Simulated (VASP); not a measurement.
# Si2W (I4/mmm) in VASP: further runs

Si2W is run at these levels: PBE; tasks: single point.

Program: VASP 6.6.1. These are calculated values, not measurements. Logs are shortened: lines on timing, memory, paths and dates and some standing lists are left out, and cuts for length are marked.

### Step 1. The cell of the first run

The structure is tetragonal, space group I4/mmm (No. 139). The conventional cell has a = 3.148 Å, b = 3.148 Å, c = 7.670 Å, α = 90.00°, β = 90.00°, γ = 90.00°. Within 3.4 Å of Si (site symmetry 4mm) lie 9 Si at 2.56 to 3.15 Å and 5 W at 2.56 to 2.57 Å. Within 3.4 Å of W (site symmetry 4/mmm) lie 10 Si at 2.56 to 2.57 Å and 4 W at 3.15 Å.

### Step 2. Single point, PBE (12.67 Å³/atom)

Input file INCAR:

```
ALGO     = Normal         # electronic algorithm
EDIFF    = 1E-6           # SCF threshold, eV
ENCUT    = 520            # plane-wave cutoff, eV
GGA      = PE             # functional
ISIF     = 2              # what is computed and relaxed
ISMEAR   = -1             # smearing method
LASPH    = T              # aspherical terms in the spheres
LCHARG   = T              # write CHGCAR
LELF     = T              # ELF
LREAL    = F              # projectors in reciprocal space
LVHAR    = T            
LWAVE    = F              # write WAVECAR
NBANDS   = 18             # bands
NELM     = 60             # most SCF steps
PREC     = Accurate       # precision mode
SIGMA    = 0.05           # smearing width, eV
```

Input file KPOINTS:

```
k-points
0
Gamma
  20 20 20
```

Input file POSCAR:

```
Si2W
1.0
   -1.5740969181      1.5740969181      3.8350306363
    1.5740969181     -1.5740969181      3.8350306363
    1.5740969181      1.5740969181     -3.8350306363
Si W
2 1
Direct
    0.3334269254      0.3334269254      0.0000000000
    0.6665730746      0.6665730746      0.0000000000
    0.0000000000      0.0000000000      0.0000000000
```

Potentials or basis: VASP PAW PBE potentials, release 64 (Si, W_sv).

The run is started by

```console
cat potpaw_PBE.64/Si/POTCAR potpaw_PBE.64/W_sv/POTCAR > POTCAR
mpirun -np 1 vasp_std > vasp.out
```

OUTCAR:

```text
EDIFF = 1E-6
   ENCUT = 520
   GGA = PE
   ISIF = 2
   ISMEAR = -1
   LASPH = T
   LREAL = F
   NELM = 60
   PREC = Accurate

 ion  position               nearest neighbor table
   1  0.333  0.333  0.000-   2 2.56   3 2.56   3 2.57   3 2.57   3 2.57   3 2.57   2 2.57   2 2.57
                             2 2.57   2 2.57
   2  0.667  0.667  0.000-   1 2.56   3 2.56   3 2.57   3 2.57   3 2.57   3 2.57   1 2.57   1 2.57
                             1 2.57   1 2.57
   3  0.000  0.000  0.000-   1 2.56   2 2.56   1 2.57   2 2.57   2 2.57   2 2.57   1 2.57   1 2.57
                             2 2.57   1 2.57

  LATTYP: Found a body centered tetragonal cell.
 ALAT       =     3.1481938362
 C/A-ratio  =     2.4363370465

  Lattice vectors:

 A1 = (  -1.5740969181,   1.5740969181,   3.8350306363)
 A2 = (   1.5740969181,  -1.5740969181,   3.8350306363)
 A3 = (   1.5740969181,   1.5740969181,  -3.8350306363)

Analysis of symmetry for initial positions (statically):
=====================================================================
 Subroutine PRICEL returns:
 Original cell was already a primitive cell.

 Routine SETGRP: Setting up the symmetry group for a
 body centered tetragonal supercell.

 Subroutine GETGRP returns: Found 16 space group operations
 (whereof 16 operations were pure point group operations)
 out of a pool of 16 trial point group operations.

The static configuration has the point symmetry D_4h.

Analysis of symmetry for dynamics (positions and initial velocities):
=====================================================================
 Subroutine PRICEL returns:
 Original cell was already a primitive cell.

 Routine SETGRP: Setting up the symmetry group for a
 body centered tetragonal supercell.

 Subroutine GETGRP returns: Found 16 space group operations
 (whereof 16 operations were pure point group operations)
 out of a pool of 16 trial point group operations.

The dynamic configuration has the point symmetry D_4h.

 Subroutine INISYM returns: Found 16 space group operations
 (whereof 16 operations are pure point group operations),
 and found     1 'primitive' translations

----------------------------------------------------------------------------------------

                                     Primitive cell

  volume of cell :      38.0095

  direct lattice vectors                    reciprocal lattice vectors
    -1.574096918  1.574096918  3.835030636     0.000000000  0.317642449  0.130377055
     1.574096918 -1.574096918  3.835030636     0.317642449  0.000000000  0.130377055
     1.574096918  1.574096918 -3.835030636     0.317642449  0.317642449  0.000000000

  length of vectors
     4.434300643  4.434300643  4.434300643     0.343358270  0.343358270  0.449214259

  position of ions in fractional coordinates (direct lattice)
     0.333426925  0.333426925  0.000000000
     0.666573075  0.666573075  0.000000000
     0.000000000  0.000000000  0.000000000

  ion indices of the primitive-cell ions
   primitive index   ion index
                 1           1
                 2           2
                 3           3

----------------------------------------------------------------------------------------

 KPOINTS: k-points

Automatic generation of k-mesh.
 Grid dimensions read from file:
 generate k-points for:   20   20   20

 Generating k-lattice:

  Cartesian coordinates                     Fractional coordinates (reciprocal lattice)
     0.000000000  0.015882122  0.006518853     0.050000000  0.000000000 -0.000000000
     0.015882122  0.000000000  0.006518853     0.000000000  0.050000000 -0.000000000
     0.015882122  0.015882122  0.000000000     0.000000000  0.000000000  0.050000000

  Length of vectors
     0.017167914  0.017167914  0.022460713

  Shift w.r.t. Gamma in fractional coordinates (k-lattice)
     0.000000000  0.000000000  0.000000000

 Subroutine IBZKPT returns following result:
 ===========================================

 Found    641 irreducible k-points:

 Following reciprocal coordinates:
            Coordinates               Weight
  0.000000  0.000000  0.000000      1.000000
  0.050000  0.000000  0.000000      8.000000
  0.100000  0.000000 -0.000000      8.000000
  0.150000  0.000000 -0.000000      8.000000
  0.200000  0.000000 -0.000000      8.000000
  0.250000  0.000000 -0.000000      8.000000
[... 16 lines left out ...]
 -0.400000  0.050000 -0.000000     16.000000
 -0.350000  0.050000  0.000000     16.000000
 [... further k-points ...]
   k-points           NKPTS =    641   k-points in BZ     NKDIM =    641   number of bands    NBANDS=     18
   number of dos      NEDOS =    301   number of ions     NIONS =      3
   total plane-waves  NPLWV =  46656
   dimension x,y,z NGX =    36 NGY =   36 NGZ =   36
   dimension x,y,z NGXF=    72 NGYF=   72 NGZF=   72
   ions per type =               2   1
   NGX,Y,Z   is equivalent  to a cutoff of  13.50, 13.50, 13.50 a.u.
   NGXF,Y,Z  is equivalent  to a cutoff of  26.99, 26.99, 26.99 a.u.
 SYSTEM =  unknown system
   PREC   = accura    normal or accurate (medium, high low for compatibility)
   ISTART =      0    job   : 0-new  1-cont  2-samecut
   ICHARG =      2    charge: 1-file 2-atom 10-const
   ISPIN  =      1    spin polarized calculation?
   LNONCOLLINEAR =      F non collinear calculations
   LSORBIT =      F    spin-orbit coupling
   LASPH  =      T    aspherical Exc in radial PAW
   ENCUT  =  520.0 eV  38.22 Ry    6.18 a.u.   8.24  8.24  8.24*2*pi/ulx,y,z
   NELM   =     60;   NELMIN=  2; NELMDL= -5     # of ELM steps
   EDIFF  = 0.1E-05   stopping-criterion for ELM
   LREAL  =      F    real-space projection
   EDIFFG = 0.1E-04   stopping-criterion for IOM
   NSW    =      0    number of steps for IOM
   IBRION =     -1    ionic relax: 0-MD 1-quasi-New 2-CG
   NFREE  =      0    steps in history (QN), initial steepest desc. (CG)
   ISIF   =      2    stress and relaxation
   ISYM   =      2    0-nonsym 1-usesym 2-fastsym
   POTIM  = 0.5000    time-step for ionic-motion
   TEBEG  =    0.0;   TEEND  =   0.0 temperature during run
   PSTRESS=    0.0 pullay stress
   NELECT =      22.0000    total number of electrons
   NUPDOWN=      -1.0000    fix difference up-down
   EMIN   =  10.00;   EMAX   =-10.00  energy-range for DOS
   EFERMI =   0.00;   METHOD = LEGACY
   ISMEAR =    -1;   SIGMA  =   0.05  broadening in eV -4-tet -1-fermi 0-gaus
   EFERMI_NEDOS =   21; number of points for ismear=-14 and -15
   IALGO  =     38    algorithm
   IMIX   =      4    mixing-type and parameters
     AMIX     =   0.40;   BMIX     =  1.00
     AMIX_MAG =   1.60;   BMIX_MAG =  1.00
  volume/ion in A,a.u.               =      12.67        85.50
  Fermi-wavevector in a.u.,A,eV,Ry     =   1.364327  2.578204 25.325723  1.861388
  Thomas-Fermi vector in A             =   2.490652
   LORBIT       =      0    0 simple, 1 ext, 2 COOP (PROOUT), +10 PAW based schemes
   GGA     = PE    functional components
   LHFCALC =     F    Hartree Fock is set to
   AEXX    =    0.0000 exact exchange contribution
   IVDW    =     0    specifies the selected vdW correction
   LEPSILON=     F    determine dielectric tensor
   LRPA    =     F    only Hartree local field effects (RPA)
 non-spin polarized calculation
  energy-cutoff  :      520.00
  volume of cell :       38.01
 maximum number of plane-waves:      1042
 NGX is ok and might be reduce to    36

 number of electron      22.0000002 magnetization

 Free energy of the ion-electron system (eV)
  ---------------------------------------------------
  ext. energy  EPLUGINS =         0.00000000
  ---------------------------------------------------
  free energy    TOTEN  =       -24.64019625 eV

  energy without entropy =      -24.63827398  energy(sigma->0) =      -24.63923511

 E-fermi :  12.8659     XC(G=0): -12.8272

 val. band max:       12.8640170585   @ k =  -0.4000  -0.4500   0.4000
 cond. band min:      12.8810253097   @ k =  -0.1000  -0.2000   0.1000
 fundamental gap:      0.0170082511
 Fermi energy:        12.8658518293

 k-point     1 :       0.0000    0.0000    0.0000
  band No.  band energies     occupation
      1     -60.8392      2.00000
      2     -25.1724      2.00000
      3     -25.1084      2.00000
      4     -25.1084      2.00000
      5      -1.7441      2.00000
      6       5.6370      2.00000
[... 10 lines left out ...]
     17      18.9645      0.00000
     18      18.9645      0.00000

 k-point     2 :       0.0500    0.0000    0.0000
  band No.  band energies     occupation
      1     -60.8390      2.00000
      2     -25.1719      2.00000
      3     -25.1154      2.00000
      4     -25.1078      2.00000
      5      -1.6934      2.00000
      6       5.6476      2.00000
[... 10 lines left out ...]
     17      18.9660      0.00000
     18      19.1440      0.00000

 k-point     3 :       0.1000    0.0000   -0.0000
  band No.  band energies     occupation
      1     -60.8382      2.00000
      2     -25.1704      2.00000
      3     -25.1354      2.00000
      4     -25.1060      2.00000
      5      -1.5422      2.00000
      6       5.6728      2.00000
[... 10 lines left out ...]
     17      19.0010      0.00000
     18      19.5872      0.00000

 k-point     4 :       0.1500    0.0000   -0.0000
  band No.  band energies     occupation
      1     -60.8371      2.00000
      2     -25.1688      2.00000
      3     -25.1659      2.00000
      4     -25.1031      2.00000
      5      -1.2936      2.00000
      6       5.6898      2.00000
[... 375 lines left out ...]
      4     -25.0897      2.00000
      5       1.7841      2.00000
      6       3.3684      2.00000
[... 10 lines left out ...]
     17      20.1363      0.00000
     18      20.6046      0.00000

 k-point    23 :      -0.4000    0.0500   -0.0000
  band No.  band energies     occupation
      1     -60.8295      2.00000
      2     -25.3584      2.00000
      3     -25.1521      2.00000
      4     -25.0916      2.00000
      5       1.1258      2.00000
      6       4.0280      2.00000
[... 10 lines left out ...]
     17      20.2868      0.00000
     18      21.4459      0.00000

 k-point    24 :      -0.3500    0.0500    0.0000
  band No.  band energies     occupation
      1     -60.8306      2.00000
      2     -25.3283      2.00000
      3     -25.1543      2.00000
      4     -25.0945      2.00000
      5       0.5062      2.00000
      6       4.6609      2.00000
[... 10 lines left out ...]
     17      20.5091      0.00000
     18      21.8364      0.00000

 [... further k-points ...]

------------------------ aborting loop because EDIFF is reached ----------------------------------------

  FORCE on cell =-STRESS in cart. coord.  units (eV):
  Direction    XX          YY          ZZ          XY          YZ          ZX
  --------------------------------------------------------------------------------------
  -------------------------------------------------------------------------------------
  Total        4.4868220      4.4868220      5.1446136      0.0000000      0.0000000      0.0000000
  in kB      189.1287940    189.1287940    216.8560659      0.0000000      0.0000000      0.0000000
  external PRESSURE =     198.3712180 kB  Pullay stress =       0.0000000 kB

 VOLUME and BASIS-vectors are now :
 -----------------------------------------------------------------------------
  energy-cutoff  :      520.00
  volume of cell :       38.01
      direct lattice vectors                 reciprocal lattice vectors
    -1.574096918  1.574096918  3.835030636     0.000000000  0.317642449  0.130377055
     1.574096918 -1.574096918  3.835030636     0.317642449  0.000000000  0.130377055
     1.574096918  1.574096918 -3.835030636     0.317642449  0.317642449  0.000000000

 POSITION                                       TOTAL-FORCE (eV/Angst)
 -----------------------------------------------------------------------------------
      0.00000      0.00000      2.55740         0.000000      0.000000     -0.003213
      0.00000      0.00000      5.11266        -0.000000     -0.000000      0.003213
      0.00000      0.00000      0.00000         0.000000      0.000000     -0.000000
 -----------------------------------------------------------------------------------
    total drift:                               -0.000000      0.000000     -0.000000

  FREE ENERGIE OF THE ION-ELECTRON SYSTEM (eV)
  ---------------------------------------------------
  free  energy   TOTEN  =       -24.6401962476 eV

  energy  without entropy=      -24.6382739803  energy(sigma->0) =      -24.63923511
```

It took 3.4 min on 1 thread of Intel Xeon 6975P-C (Granite Rapids), shared host; peak memory 0.52 GiB.

What came out:

```
Free energy            : -24.6402 eV
Pressure               : 19.8 GPa
Largest force          : 0.003 eV/Å
Band gap on the k mesh : zero (bands 11 and 12 overlap by 1.45 eV)
```

Forces on the atoms (eV/Å):
```
Si   0.000  0.000 -0.003
Si   0.000  0.000  0.003
W    0.000  0.000  0.000
```

Stress tensor (GPa, compression positive):
```
18.91  0.00  0.00
 0.00 18.91  0.00
 0.00  0.00 21.69
```

Levels at points of the mesh, in eV from the Fermi level:
| k point | band 9 | band 10 | band 11 | band 12 | band 13 | band 14 |
| --- | --- | --- | --- | --- | --- | --- |
| (0.00, 0.00, 0.00) | -3.04 | -3.04 | 0.70 | 2.66 | 3.12 | 3.33 |
| (0.50, 0.00, 0.00) | -2.99 | -2.94 | -0.51 | 2.86 | 3.01 | 4.16 |
| (0.50, 0.50, 0.00) | -5.29 | -3.49 | -1.71 | 3.02 | 3.29 | 3.47 |
| (0.50, 0.50, 0.50) | -0.86 | -0.86 | -0.52 | -0.52 | 0.91 | 4.76 |

Caveat: the cell stands under pressure; spin-orbit coupling is left out, which moves the levels of the heavy elements.

### Step 3. Single point, PBE (12.94 Å³/atom)

This run uses another cell than the first one, of 12.94 Å³/atom.

Input file INCAR:

```
PREC = Accurate
ENCUT = 520
EDIFF = 1E-7
ISMEAR = -1
SIGMA = 0.05
LREAL = F
LASPH = T
NELM = 100
ALGO = Normal
ISIF = 2
LWAVE = F
LCHARG = F
GGA = PE
NBANDS = 18
```

Input file KPOINTS:

```
regular mesh
0
Gamma
  20 20 20
```

Input file POSCAR:

```
Si2W
1.0
   -1.5851824729      1.5851824729      3.8620387842
    1.5851824729     -1.5851824729      3.8620387842
    1.5851824729      1.5851824729     -3.8620387842
Si W
2 1
Direct
    0.3337210888      0.3337210888      0.0000000000
    0.6662789112      0.6662789112      0.0000000000
    0.0000000000      0.0000000000      0.0000000000
```

Potentials or basis: VASP PAW PBE potentials, release 64 (Si, W_sv).

The run is started by

```console
cat potpaw_PBE.64/Si/POTCAR potpaw_PBE.64/W_sv/POTCAR > POTCAR
mpirun -np 1 vasp_std > vasp.out
```

Wall time 3.8 min (1 thread of Intel Xeon 6975P-C (Granite Rapids), shared host); peak memory 0.54 GiB.

Results (log left out):

```
Free energy            : -24.7249 eV
Pressure               : 13.7 GPa
Largest force          : 0.004 eV/Å
Band gap on the k mesh : zero (bands 11 and 12 overlap by 1.40 eV)
```

Forces on the atoms (eV/Å):
```
Si   0.000  0.000 -0.004
Si   0.000  0.000  0.004
W    0.000  0.000  0.000
```

Stress tensor (GPa, compression positive):
```
13.13  0.00  0.00
 0.00 13.13  0.00
 0.00  0.00 14.98
```

Levels at points of the mesh, in eV from the Fermi level:
| k point | band 8 | band 9 | band 10 | band 11 | band 12 | band 13 | band 14 | band 15 |
| --- | --- | --- | --- | --- | --- | --- | --- | --- |
| (0.00, 0.00, 0.00) | -3.49 | -2.97 | -2.97 | 0.68 | 2.75 | 2.98 | 3.25 | 3.25 |
| (0.50, 0.00, 0.00) | -4.96 | -2.91 | -2.88 | -0.48 | 2.83 | 2.91 | 4.10 | 4.78 |
| (0.50, 0.50, 0.00) | -5.50 | -5.20 | -3.40 | -1.72 | 2.94 | 3.19 | 3.36 | 4.05 |
| (0.50, 0.50, 0.50) | -2.73 | -0.86 | -0.86 | -0.51 | -0.51 | 0.88 | 4.67 | 5.43 |

Caveat: the cell stands under pressure; spin-orbit coupling is left out, which moves the levels of the heavy elements.
